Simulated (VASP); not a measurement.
A run of VASP 6.6.1 is set up as follows.

Contents of INCAR:

```
SYSTEM = CeC
PREC = Accurate
ENCUT = 520
EDIFF = 1E-8
ISMEAR = -1
SIGMA = 0.03
LREAL = .FALSE.
LASPH = .TRUE.
NELM = 200
ALGO = Normal
ISIF = 2
LWAVE = .FALSE.
LCHARG = .FALSE.
GGA = PE
LEFG = .TRUE.
NBANDS = 15
GGA_COMPAT = .FALSE.
LMAXMIX = 6
```

File KPOINTS:

```
Automatic mesh
0
G
  12 12 12
  0 0 0
```

POSCAR

```
CeC
1.0
    0.0000000000      2.5960690000      2.5960690000
    2.5960690000      0.0000000000      2.5960690000
    2.5960690000      2.5960690000      0.0000000000
Ce C
1 1
Direct
    0.0000000000      0.0000000000      0.0000000000
    0.5000000000      0.5000000000      0.5000000000
```

Potentials or basis: VASP PAW PBE potentials, release 64 (Ce, C).

The run is started by

```sh
$ cat potpaw_PBE.64/Ce/POTCAR potpaw_PBE.64/C/POTCAR > POTCAR
$ mpirun -np 1 vasp_std > vasp.out
```

Problem. Predict the band gap on the k mesh.

Solution. Zero (band 8 reaches 7.52 eV, above the bottom of band 9 at 7.10 eV).

Problem. What does it give for the pressure?

Solution. 0.0 GPa.

Caveat: without QUAD_EFG the Cq values of the log hold for a quadrupole moment of 1 mb, not for the nuclei; spin-orbit coupling is left out, which moves the levels of the heavy elements; without U or exact exchange the f levels are misplaced, which can close gaps and shift moments and volumes. Spin polarisation is off, so any magnetic state and its effect on volume and gap are missing.

Time and hardware: the VASP run behind this (2 atoms in its input) took 62 s on one MPI rank of Intel Xeon Platinum 8375C (Ice Lake). The host was shared with other jobs, which can slow a run.
